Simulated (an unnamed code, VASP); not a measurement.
**Ge: VASP beside the unnamed code**

INCAR

```
SYSTEM = Ge
PREC     = Accurate       ! precision mode
ENCUT    = 520            ! plane-wave cutoff, eV
EDIFF    = 1E-6           ! SCF threshold, eV
ISMEAR   = 0              ! smearing method
SIGMA    = 0.1            ! smearing width, eV
LREAL    = .FALSE.        ! projectors in reciprocal space
LASPH    = .TRUE.         ! aspherical terms in the spheres
NELM     = 100            ! most SCF steps
ALGO     = Normal         ! electronic algorithm
ISIF     = 2              ! what is computed and relaxed
LWAVE    = .FALSE.        ! write WAVECAR
LCHARG   = .FALSE.        ! write CHGCAR
LDIPOL   = .TRUE.       
IDIPOL   = 3            
DIPOL    = 0.5 0.5 0.500
NBANDS   = 21             ! bands
```

File KPOINTS:

```
Automatic mesh
0
G
  12 12 1
  0 0 0
```

Contents of POSCAR:

```
Ge
1.0
    3.9580000000      0.0000000000      0.0000000000
   -1.9790000000      3.4277285482      0.0000000000
    0.0000000000      0.0000000000     28.0000000000
Ge
2
Direct
    0.3333333333      0.6666666667      0.5076607143
    0.6666666667      0.3333333333      0.4923392857
```

Input for the unnamed code:

```yaml
crystal:
  lattice:
    - [3.958, 0.0, 0.0]
    - [-1.979, 3.4277285482, 0.0]
    - [0.0, 0.0, 28.0]
  atoms:
    - { symbol: Ge, position: [0.3333333333, 0.6666666667, 0.5076607143] }
    - { symbol: Ge, position: [0.6666666667, 0.3333333333, 0.4923392857] }
  periodic: [true, true, false]
basis:
  ecutwfc: 420
kpoints:
  mp_grid: { grid: [12, 12, 1] }
hamiltonian:
  xc: lda
  pseudopotentials: { kind: paw, paw: { folder: soft_1 } }
scf:
  occupations: { method: gaussian, width: 0.1 }
output:
  forces: true
  stress: true
  eigenvalues: true
```

Alike in both runs: task single point; functional LDA; k mesh 12 × 12 × 1; occupations gaussian, width 0.1 eV; no spin polarisation.

|  | VASP | unnamed code |
| --- | --- | --- |
| version | VASP 6.6.1 | unnamed code |
| potentials or method | VASP PAW LDA potentials, release 64 (Ge_d), cutoff 520 eV | scalar-relativistic, plane waves, PAW |
| valence electrons in the cell | 28 | 28 |

```tsv
	VASP	unnamed code	unnamed code less VASP
gap on the k mesh at the Fermi level (eV)	none	none	-
rms of the force components (eV/Å)	0.278	0.274	-0.0032
```

LDA's correlation is that of Perdew and Zunger in VASP and of Perdew and Wang (1992) in the unnamed code. Atom by atom the forces differ by 0.003 eV/Å (rms over components). A gap of «none» marks a metal or a gap that the smearing closes.

Cost of the runs:

|  | VASP | unnamed code |
| --- | --- | --- |
| wall time | not given | 5.4 s |
| run on | 1 core | 1 thread |
| processor | Intel Xeon Platinum 8375C (Ice Lake) | Arm Neoverse V2 |
| launch command | `mpirun -np 1 vasp_std > vasp.out` | `dft run input.yaml --threads 1 --pin off --max-ram 3072MiB --backend cpu --events-out ev --progress --plain --runs-dir out` |

Each run was timed once on a host shared with other jobs, which can slow it. A time includes anything else that the run computed. The unnamed code was a development build.
